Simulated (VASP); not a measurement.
A run of VASP 6.6.1 is set up as follows.

File INCAR:

```
SYSTEM = Mg109O107
PREC = Accurate ; ENCUT = 520
EDIFF = 1E-7 ; ISMEAR = -1
SIGMA = 0.05 ; LREAL = Auto
LASPH = .True. ; NELM = 60
ALGO = Normal ; ISIF = 2
LWAVE = .False. ; LCHARG = .True.
GGA = PS ; LELF = .True.
LVHAR = .True. ; NBANDS = 544
LUSENCCL = .False.
```

File KPOINTS:

```
regular mesh
0
Gamma
  1 1 1
  0 0 0
```

POSCAR

```
Mg109O107
1.0
   12.6432110000      0.0000000000      0.0000000000
    0.0000000000     12.6432110000      0.0000000000
    0.0000000000      0.0000000000     12.6432110000
O Mg
107 109
Direct
    0.1662260000      0.0003020000      0.0002760000
    0.1661660000      0.0003930000      0.3334700000
    0.1662760000      0.9998120000      0.6669530000
    0.1661690000      0.3334950000      0.0003650000
    0.1666840000      0.3335990000      0.3335730000
    0.1659780000      0.3330520000      0.6674240000
[... 208 lines left out ...]
    0.6677840000      0.8349850000      0.5005460000
    0.6670650000      0.8345530000      0.8345260000
```

Potentials or basis: VASP PAW PBE potentials, release 64 (O, Mg).

Launch:

```console
$ cat potpaw_PBE.64/O/POTCAR potpaw_PBE.64/Mg/POTCAR > POTCAR
$ mpirun -np 1 vasp_gam > vasp.out
```

Question: Estimate the largest force.

Answer: 0.052 eV/Å.

Question: What does it give for the pressure?

Answer: 2.6 GPa.

Stress tensor (GPa, compression positive):
```
 2.58  0.24  0.24
 0.24  2.58 -0.24
 0.24 -0.24  2.58
```

Caveat: the k points lie up to 0.50 Å⁻¹ apart; the PAW data sets were made with another functional, which shifts forces and pressure a little.

Time and hardware: the PBEsol single point behind this (216 atoms in its input) took 6.6 min on one NVIDIA H100 GPU, with one MPI rank of AMD EPYC 7R13 (Zen 3). The host and GPU were shared with other jobs.
